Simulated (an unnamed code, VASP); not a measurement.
# One calculation of BN, two programs

```
B N
1.0
     1.80481   -1.80481    0.00000
     1.80481    0.00000   -1.80481
     7.82098    6.91839    6.91839
B N
6 6
Direct
  0.93402 0.93402 0.39580
  0.29514 0.29514 0.22913
  0.57290 0.57290 0.56247
  0.85067 0.85067 0.89580
  0.21179 0.21179 0.72913
  0.65625 0.65625 0.06247
  0.59374 0.59374 0.43747
  0.95486 0.95486 0.27080
  0.23262 0.23262 0.60413
  0.51039 0.51039 0.93747
  0.87151 0.87151 0.77080
  0.31597 0.31597 0.10413
```

Alike in both runs: task single point; functional r2SCAN; k mesh 10 × 10 × 2; occupations gaussian, width 0.05 eV; no spin polarisation.

|  | VASP | unnamed code |
| --- | --- | --- |
| version | VASP 6.6.1 | unnamed code |
| potentials or method | VASP PAW PBE potentials, release 64 (B, N) | scalar-relativistic, plane waves, PAW |
| plane-wave cutoff (eV) | 520 | 500 |
| valence electrons in the cell | 48 | 48 |

|  | VASP | unnamed code | unnamed code less VASP |
| --- | --- | --- | --- |
| gap on the k mesh at the Fermi level (eV) | 3.78 | 3.79 | +0.015 |
| least direct gap on the mesh (eV) | 5.20 | 5.21 | +0.015 |
| pressure (GPa) | 2.1 | 1.1 | -1.08 |
| traceless stress, the component that is largest in VASP (GPa) | -20.45 | -20.47 | -0.024 |
| rms of the force components (eV/Å) | 0.909 | 0.912 | +0.0037 |

VASP's potentials were made for PBE, not for r2SCAN. Atom by atom the forces differ by 0.007 eV/Å (rms over components).

Run times:

|  | VASP | unnamed code |
| --- | --- | --- |
| wall time | not given | 18 s |
| run on | 1 core | 2 threads |
| processor | AMD EPYC 7571 | Arm Neoverse V2 |
| launch command | `mpirun -np 1 vasp_std > vasp.out` | `dft run input.yaml --threads 2 --pin off --max-ram 5120MiB --backend cpu --events-out ev --progress --plain --runs-dir out` |

Each run was timed once on a shared host, so it is rough. A time includes anything else that the run computed. The unnamed code was a development build. These times show the scale of the cost.
